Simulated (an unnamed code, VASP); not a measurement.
## CaF2, level by level in two programs

```xyz
3
Lattice="0.0000 2.6941 2.6941 2.6941 0.0000 2.6941 2.6941 2.6941 0.0000" Properties=species:S:1:pos:R:3 pbc="T T T"
Ca    0.0000    0.0000    0.0000
F     4.0411    4.0411    4.0411
F     1.3470    1.3470    1.3470
```

Single points on this cell with VASP 6.6.1 and the unnamed code. Each row is one pair of runs. Alike in all rows: spin: off; k mesh: 8 × 8 × 8; smearing: fermi-dirac, width 0.05 eV; VASP's potentials, cutoff: VASP PAW PBE potentials, release 64 (Ca_sv, F), 600 eV; the unnamed code's potentials, cutoff: unnamed-code PAW, 420 eV.

```tsv
level	gap on the k mesh at the Fermi level (eV), VASP	gap on the k mesh at the Fermi level (eV), the unnamed code	least direct gap on the mesh (eV), VASP	least direct gap on the mesh (eV), the unnamed code	pressure (GPa), VASP	pressure (GPa), the unnamed code
PBE+D4	7.53	7.55	7.79	7.81	5.0	4.7
BLYP	7.65	7.66	7.91	7.92	8.5	8.2
SVWN5	?	7.17	?	7.44	?	-3.3
```

Fill in what VASP gave in row 3.

gap on the k mesh at the Fermi level (eV): 7.15; least direct gap on the mesh (eV): 7.42; pressure (GPa): -3.0.

The hosts were shared, and the unnamed code was a development build.
